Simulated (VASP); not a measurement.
Wanted: the native input for a VASP 6.6.1 run.

- Task: single point
- Functional: PBEsol
- Potentials or basis: VASP PAW PBE potentials, release 64 (Cd, S, Hg)
- Cutoff: 520 eV
- k mesh: 2 × 2 × 2
- Occupations: fermi-dirac, width 0.19 eV
- Spin: no spin polarisation
- Dipole correction: no
- Further INCAR settings: LREAL = Auto; ALGO = Normal; EDIFF = 1e-07; NBANDS = 86

The structure of CdHgS2 lies in POSCAR:

```
CdHgS2
1.0
    8.3684430000      0.0000000000      0.0000000000
    0.0000000000      8.3684430000      0.0000000000
    0.0000000000      0.0000000000      5.8890370000
Cd S Hg
4 8 4
Direct
    0.0003691248      0.0039752915      0.0035961737
   -0.0024592388      0.4924398720     -0.0002013912
    0.4960130576     -0.0091259509     -0.0153767076
    0.4911001963      0.5012325471      0.0000809980
    0.0103737338      0.2442459129      0.2441068039
    0.2588393086     -0.0057459912      0.7473542788
    0.0119979308      0.7454533657      0.2435810813
    0.2565570441      0.5090280235      0.7463907936
    0.4906294994      0.2486286876      0.2386719594
    0.7473516878      0.0108526759      0.7762141756
    0.4979152036      0.7488456335      0.2454358837
    0.7525849193      0.4935813030      0.7640176144
    0.2504866198      0.2571711369      0.5028533528
    0.2488617058      0.7522413668      0.5033758491
    0.7580394585      0.2446634338      0.5001053653
    0.7472787949      0.7508430182      0.5033821319
```

These files were run (other wordings do the same):

INCAR

```
SYSTEM = CdHgS2
ALGO     = Normal         ! electronic algorithm
EDIFF    = 1E-7           ! SCF threshold, eV
ENCUT    = 520            ! plane-wave cutoff, eV
GGA      = PS             ! functional
ISIF     = 2              ! what is computed and relaxed
ISMEAR   = -1             ! smearing method
LASPH    = .TRUE.         ! aspherical terms in the spheres
LCHARG   = .FALSE.        ! write CHGCAR
LREAL    = Auto         
LWAVE    = .FALSE.        ! write WAVECAR
NBANDS   = 86             ! bands
NELM     = 80             ! most SCF steps
PREC     = Accurate       ! precision mode
SIGMA    = 0.19           ! smearing width, eV
```

KPOINTS

```
k-points
0
G
  2 2 2
  0 0 0
```

Potentials or basis: VASP PAW PBE potentials, release 64 (Cd, S, Hg).

Run with:

```console
$ cat potpaw_PBE.64/Cd/POTCAR potpaw_PBE.64/S/POTCAR potpaw_PBE.64/Hg/POTCAR > POTCAR
$ mpirun -np 1 vasp_std > vasp.out
```

It gave:

| Property | Result |
| --- | --- |
| Pressure | -0.8 GPa |
| Largest force | 1.046 eV/Å |
| Band gap on the k mesh | 0.14 eV |

Caveat: the k points lie up to 0.53 Å⁻¹ apart; the smearing spreads over this small gap; the atoms stand as in a frame of molecular dynamics; the PAW data sets were made with another functional, which shifts forces and pressure a little; spin-orbit coupling is left out, which moves the levels of the heavy elements.

Wall time 3.6 min on 1 thread of Intel(R) Xeon(R) 6975P-C (Granite Rapids), with other jobs on the host, peak memory 0.54 GiB.
